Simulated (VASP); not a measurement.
A run of VASP 6.6.1 is set up as follows.

File INCAR:

```
PREC = Accurate
ENCUT = 520
EDIFF = 1E-6
ISMEAR = 0
SIGMA = 0.05
LREAL = Auto
LASPH = T
NELM = 120
ALGO = Normal
ISIF = 2
LWAVE = F
LCHARG = T
LDIPOL = T
IDIPOL = 3
DIPOL = 0.5 0.5 0.390
GGA = PE
IVDW = 12
LELF = T
LVHAR = T
LVACPOTAV = T
NBANDS = 96
GGA_COMPAT = F
NELMDL = -8
```

File KPOINTS:

```
regular mesh
0
Gamma
  3 3 1
```

The input POSCAR:

```
BN
1.0
    7.5193143265      0.0000000000      0.0000000000
   -3.7596571633      6.5119172258      0.0000000000
    0.0000000000      0.0000000000     24.8030245264
B N
18 18
Direct
    0.2222222222      0.1111111111      0.3225413091
    0.2222222222      0.4444444444      0.3225413091
    0.2222222222      0.7777777778      0.3225413091
    0.5555555556      0.1111111111      0.3225413091
    0.5555555556      0.4444444444      0.3225413091
    0.5555555556      0.7777777778      0.3225413091
    0.8888888889      0.1111111111      0.3225413091
    0.8888888889      0.4444444444      0.3225413091
    0.8888888889      0.7777777778      0.3225413091
    0.1070483264      0.2250006105      0.4572068320
    0.1069710127      0.5583863541      0.4573310587
    0.1070822118      0.8917270466      0.4573566825
    0.4403654814      0.2249187287      0.4573006147
    0.4403187696      0.5585067319      0.4568932971
    0.4404172301      0.8918450406      0.4571984455
    0.7737169991      0.2250971425      0.4575878602
    0.7738688902      0.5584328362      0.4574649090
    0.7738042532      0.8917537731      0.4572307984
    0.1111111111      0.2222222222      0.3225413091
    0.1111111111      0.5555555556      0.3225413091
    0.1111111111      0.8888888889      0.3225413091
    0.4444444444      0.2222222222      0.3225413091
    0.4444444444      0.5555555556      0.3225413091
    0.4444444444      0.8888888889      0.3225413091
    0.7777777778      0.2222222222      0.3225413091
    0.7777777778      0.5555555556      0.3225413091
    0.7777777778      0.8888888889      0.3225413091
    0.2182126721      0.1139275221      0.4571255882
    0.2181718769      0.4473046962      0.4570238658
    0.2181926342      0.7806223845      0.4575216180
    0.5515131454      0.1139629090      0.4573510742
    0.5513964631      0.4473765022      0.4574884312
    0.5515034072      0.7806499025      0.4568613983
    0.8848679112      0.1139413574      0.4576193061
    0.8848462421      0.4472964808      0.4574967201
    0.8848563718      0.7805899186      0.4573810391
```

Potentials or basis: VASP PAW PBE potentials, release 64 (B, N).

The run is started by

```sh
$ cat potpaw_PBE.64/B/POTCAR potpaw_PBE.64/N/POTCAR > POTCAR
$ mpirun -np 1 vasp_std > vasp.out
```

(1) Predict the dispersion energy per atom.

(2) Estimate the band gap on the k mesh.

Answers

(1) -0.106 eV.

(2) 4.55 eV.

Run time: the PBE+D3(BJ) single point behind this (36 atoms in its input) took 52 min of wall time on one MPI rank of Intel Xeon 8259CL. The host was shared with other jobs, which can slow a run.
